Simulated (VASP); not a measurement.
# Ba (Cmmm) in VASP: notebook, part 2 of 2

VASP 6.6.1. The steps go on from the part before.

### Step 3. Single point, PBEsol

Input file INCAR:

```
SYSTEM = Ba
ALGO = Fast
EDIFF = 1E-6
ENCUT = 520
GGA = PS
ISIF = 2
ISMEAR = 0
LASPH = .True.
LCHARG = .True.
LELF = .True.
LREAL = .False.
LVHAR = .True.
LWAVE = .False.
NBANDS = 11
NELM = 80
PREC = Accurate
SIGMA = 0.1
```

Input file KPOINTS:

```
k-points
0
Gamma
  12 12 8
  0 0 0
```

Input file POSCAR:

```
Ba
1.0
    1.9410608500     -3.5990095000      0.0000000000
    1.9410608500      3.5990095000      0.0000000000
    0.0000000000      0.0000000000      5.5543650000
Ba
1
Direct
    0.0000000000      0.0000000000      0.0000000000
```

Potentials or basis: VASP PAW PBE potentials, release 64 (Ba_sv).

The run is started by

```bash
cat potpaw_PBE.64/Ba_sv/POTCAR > POTCAR
mpirun -np 1 vasp_std > vasp.out
```

OUTCAR:

```text
SYSTEM = Ba
   EDIFF = 1E-6
   ENCUT = 520
   GGA = PS
   ISIF = 2
   ISMEAR = 0
   LASPH = .True.
   LREAL = .False.
   NELM = 80
   PREC = Accurate

 ion  position               nearest neighbor table
   1  0.000  0.000  0.000-

  LATTYP: Found a base centered orthorhombic cell.
 ALAT       =     3.8821217000
 B/A-ratio  =     1.8541456338
 C/A-ratio  =     1.4307549915

  Lattice vectors:

 A1 = (   1.9410608500,  -3.5990095000,   0.0000000000)
 A2 = (   1.9410608500,   3.5990095000,   0.0000000000)
 A3 = (   0.0000000000,   0.0000000000,   5.5543650000)

Analysis of symmetry for initial positions (statically):
=====================================================================
 Subroutine PRICEL returns:
 Original cell was already a primitive cell.

 Routine SETGRP: Setting up the symmetry group for a
 base centered orthorhombic supercell.

 Subroutine GETGRP returns: Found  8 space group operations
 (whereof  8 operations were pure point group operations)
 out of a pool of  8 trial point group operations.

The static configuration has the point symmetry D_2h.

Analysis of symmetry for dynamics (positions and initial velocities):
=====================================================================
 Subroutine PRICEL returns:
 Original cell was already a primitive cell.

 Routine SETGRP: Setting up the symmetry group for a
 base centered orthorhombic supercell.

 Subroutine GETGRP returns: Found  8 space group operations
 (whereof  8 operations were pure point group operations)
 out of a pool of  8 trial point group operations.

The dynamic configuration has the point symmetry D_2h.

 Subroutine INISYM returns: Found  8 space group operations
 (whereof  8 operations are pure point group operations),
 and found     1 'primitive' translations

----------------------------------------------------------------------------------------

                                     Primitive cell

  volume of cell :      77.6044

  direct lattice vectors                    reciprocal lattice vectors
     1.941060850 -3.599009500  0.000000000     0.257591100 -0.138927113  0.000000000
     1.941060850  3.599009500  0.000000000     0.257591100  0.138927113  0.000000000
     0.000000000  0.000000000  5.554365000     0.000000000  0.000000000  0.180038582

  length of vectors
     4.089081389  4.089081389  5.554365000     0.292666906  0.292666906  0.180038582

  position of ions in fractional coordinates (direct lattice)
     0.000000000  0.000000000  0.000000000

  ion indices of the primitive-cell ions
   primitive index   ion index
                 1           1

----------------------------------------------------------------------------------------

 KPOINTS: k-points

Automatic generation of k-mesh.
 Grid dimensions read from file:
 generate k-points for:   12   12    8

 Generating k-lattice:

  Cartesian coordinates                     Fractional coordinates (reciprocal lattice)
     0.021465925 -0.011577259  0.000000000     0.083333333 -0.000000000  0.000000000
     0.021465925  0.011577259  0.000000000    -0.000000000  0.083333333  0.000000000
     0.000000000  0.000000000  0.022504823     0.000000000  0.000000000  0.125000000

  Length of vectors
     0.024388909  0.024388909  0.022504823

  Shift w.r.t. Gamma in fractional coordinates (k-lattice)
     0.000000000  0.000000000  0.000000000

 Subroutine IBZKPT returns following result:
 ===========================================

 Found    215 irreducible k-points:

 Following reciprocal coordinates:
            Coordinates               Weight
  0.000000  0.000000  0.000000      1.000000
  0.083333 -0.000000  0.000000      4.000000
  0.166667 -0.000000  0.000000      4.000000
  0.250000 -0.000000  0.000000      4.000000
  0.333333 -0.000000  0.000000      4.000000
  0.416667 -0.000000  0.000000      4.000000
[... 16 lines left out ...]
  0.500000  0.166667  0.000000      4.000000
 -0.416667  0.166667  0.000000      4.000000
 [... further k-points ...]
   k-points           NKPTS =    215   k-points in BZ     NKDIM =    215   number of bands    NBANDS=     11
   number of dos      NEDOS =    301   number of ions     NIONS =      1
   total plane-waves  NPLWV =  37800
   dimension x,y,z NGX =    30 NGY =   30 NGZ =   42
   dimension x,y,z NGXF=    60 NGYF=   60 NGZF=   84
   ions per type =               1
   NGX,Y,Z   is equivalent  to a cutoff of  12.20, 12.20, 12.57 a.u.
   NGXF,Y,Z  is equivalent  to a cutoff of  24.39, 24.39, 25.14 a.u.
 SYSTEM =  Ba
   PREC   = accura    normal or accurate (medium, high low for compatibility)
   ISTART =      0    job   : 0-new  1-cont  2-samecut
   ICHARG =      2    charge: 1-file 2-atom 10-const
   ISPIN  =      1    spin polarized calculation?
   LNONCOLLINEAR =      F non collinear calculations
   LSORBIT =      F    spin-orbit coupling
   LASPH  =      T    aspherical Exc in radial PAW
   ENCUT  =  520.0 eV  38.22 Ry    6.18 a.u.   7.60  7.60 10.33*2*pi/ulx,y,z
   NELM   =     80;   NELMIN=  2; NELMDL= -5     # of ELM steps
   EDIFF  = 0.1E-05   stopping-criterion for ELM
   LREAL  =      F    real-space projection
   EDIFFG = 0.1E-04   stopping-criterion for IOM
   NSW    =      0    number of steps for IOM
   IBRION =     -1    ionic relax: 0-MD 1-quasi-New 2-CG
   NFREE  =      0    steps in history (QN), initial steepest desc. (CG)
   ISIF   =      2    stress and relaxation
   ISYM   =      2    0-nonsym 1-usesym 2-fastsym
   POTIM  = 0.5000    time-step for ionic-motion
   TEBEG  =    0.0;   TEEND  =   0.0 temperature during run
   PSTRESS=    0.0 pullay stress
   NELECT =      10.0000    total number of electrons
   NUPDOWN=      -1.0000    fix difference up-down
   EMIN   =  10.00;   EMAX   =-10.00  energy-range for DOS
   EFERMI =   0.00;   METHOD = LEGACY
   ISMEAR =     0;   SIGMA  =   0.10  broadening in eV -4-tet -1-fermi 0-gaus
   EFERMI_NEDOS =   21; number of points for ismear=-14 and -15
   IALGO  =     68    algorithm
   IMIX   =      4    mixing-type and parameters
     AMIX     =   0.40;   BMIX     =  1.00
     AMIX_MAG =   1.60;   BMIX_MAG =  1.00
  volume/ion in A,a.u.               =      77.60       523.70
  Fermi-wavevector in a.u.,A,eV,Ry     =   0.826887  1.562589  9.302868  0.683742
  Thomas-Fermi vector in A             =   1.938996
   LORBIT       =      0    0 simple, 1 ext, 2 COOP (PROOUT), +10 PAW based schemes
   GGA     = PS    functional components
   LHFCALC =     F    Hartree Fock is set to
   AEXX    =    0.0000 exact exchange contribution
   IVDW    =     0    specifies the selected vdW correction
   LEPSILON=     F    determine dielectric tensor
   LRPA    =     F    only Hartree local field effects (RPA)
 non-spin polarized calculation
 RMM-DIIS sequential band-by-band and
 Gauss-broadening in eV      SIGMA  =   0.10
  energy-cutoff  :      520.00
  volume of cell :       77.60
 maximum number of plane-waves:      2110
   NGX = 15   NGY = 15   NGZ = 21

 number of electron      10.0000000 magnetization

 number of electron       9.9999999 magnetization

 Free energy of the ion-electron system (eV)
  ---------------------------------------------------
  ext. energy  EPLUGINS =         0.00000000
  ---------------------------------------------------
  free energy    TOTEN  =        -1.56067730 eV

  energy without entropy =       -1.54605223  energy(sigma->0) =       -1.55336477

 E-fermi :   0.7507     XC(G=0):  -6.6772

 val. band max:        0.7505025762   @ k =  -0.4167   0.0833   0.3750
 cond. band min:       0.7553720805   @ k =   0.5000   0.3333   0.3750
 fundamental gap:      0.0048695043
 Fermi energy:         0.7506936757

 k-point     1 :       0.0000    0.0000    0.0000
  band No.  band energies     occupation
      1     -28.3039      2.00000
      2     -13.5301      2.00000
      3     -13.0297      2.00000
      4     -12.9491      2.00000
      5      -1.6215      2.00000
      6       0.7239      1.29520
      7       2.3046      0.00000
      8       3.2150      0.00000
      9       4.1229      0.00000
     10       4.9378      0.00000
     11       5.2263      0.00000
[... 309 lines left out ...]
 k-point    24 :      -0.4167    0.1667    0.0000
  band No.  band energies     occupation
      1     -28.2207      2.00000
      2     -13.6360      2.00000
      3     -13.4128      2.00000
      4     -13.2957      2.00000
      5       0.3460      2.00000
      6       1.3896      0.00000
      7       1.9361      0.00000
      8       2.3389      0.00000
      9       3.6217      0.00000
     10       5.1801      0.00000
     11       6.8759      0.00000

 [... further k-points ...]

------------------------ aborting loop because EDIFF is reached ----------------------------------------

  FORCE on cell =-STRESS in cart. coord.  units (eV):
  Direction    XX          YY          ZZ          XY          YZ          ZX
  --------------------------------------------------------------------------------------
  -------------------------------------------------------------------------------------
  Total        1.0850107      0.4428581     -1.2528519     -0.0000000      0.0000000      0.0000000
  in kB       22.4005182      9.1429988    -25.8656716     -0.0000000      0.0000000      0.0000000
  external PRESSURE =       1.8926151 kB  Pullay stress =       0.0000000 kB

 VOLUME and BASIS-vectors are now :
 -----------------------------------------------------------------------------
  energy-cutoff  :      520.00
  volume of cell :       77.60
      direct lattice vectors                 reciprocal lattice vectors
     1.941060850 -3.599009500  0.000000000     0.257591100 -0.138927113  0.000000000
     1.941060850  3.599009500  0.000000000     0.257591100  0.138927113  0.000000000
     0.000000000  0.000000000  5.554365000     0.000000000  0.000000000  0.180038582

 POSITION                                       TOTAL-FORCE (eV/Angst)
 -----------------------------------------------------------------------------------
      0.00000      0.00000      0.00000         0.000000      0.000000      0.000000
 -----------------------------------------------------------------------------------
    total drift:                                0.000000      0.000000     -0.000000

  FREE ENERGIE OF THE ION-ELECTRON SYSTEM (eV)
  ---------------------------------------------------
  free  energy   TOTEN  =        -1.5606773011 eV

  energy  without entropy=       -1.5460522333  energy(sigma->0) =       -1.55336477
```

It took 71 s on 1 thread of Intel Xeon 6975P-C (Granite Rapids), shared host; peak memory 0.32 GiB.

What came out:

```yaml
Free_energy: -1.5607 eV
Pressure: 0.2 GPa
Band_gap_on_the_k_mesh: zero (bands 5 and 6 overlap by 1.00 eV)
```

Caveat: the PAW data sets were made with another functional, which shifts forces and pressure a little; spin-orbit coupling is left out, which moves the levels of the heavy elements.
